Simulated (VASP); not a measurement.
HoO3: single point with PBE

The system is HoO3.

```
Ho O
1.0
     4.41203    0.00000    0.00000
     0.00000    4.41203    0.00000
     0.00000    0.00000    4.41203
Ho O
1 3
Direct
  0.50000 0.50000 0.50000
  0.50000 0.50000 0.00000
  0.00000 0.50000 0.50000
  0.50000 0.00000 0.50000
```

| Quantity | Value |
| --- | --- |
| Program | VASP 6.6.1 |
| Task | single point |
| Functional | PBE |
| Potentials or basis | VASP PAW PBE potentials, release 64 (Ho_3, O), 4f in core |
| Cutoff | 520 eV |
| k mesh | 10 × 10 × 10 |
| Occupations | gaussian, width 0.1 eV |
| Spin | no spin polarisation |
| Dipole correction | no |
| k mesh for the DOS | 15 × 15 × 15 |
| Mended | yes |
| Occupations for the DOS | tetrahedron |
| Further INCAR settings | ALGO = Normal; EDIFF = 1e-06 |

```yaml
Valence_electrons_inside_the_program's_atomic_spheres: Ho 8.79; O 4.82
```

Levels at points of the mesh, in eV from the Fermi level:
| k point | band 9 | band 10 | band 11 | band 12 | band 13 | band 14 | band 15 | band 16 | band 17 |
| --- | --- | --- | --- | --- | --- | --- | --- | --- | --- |
| (0.00, 0.00, 0.00) | -0.65 | -0.16 | -0.16 | -0.16 | 0.16 | 0.16 | 0.16 | 6.73 | 7.29 |

Wall time 69 s on 1 thread of Intel(R) Xeon(R) 6975P-C (Granite Rapids), with other jobs on the host, peak memory 0.31 GiB.

Caveat: spin-orbit coupling is left out, which moves the levels of the heavy elements; the 4f electrons are frozen in the core, so they carry no moment and show no levels; an odd number of electrons without spin polarisation forces a metal; a magnetic or distorted state may lie lower; the run has no spin polarisation. Spin polarisation is off, so any magnetic state and its effect on volume and gap are missing.
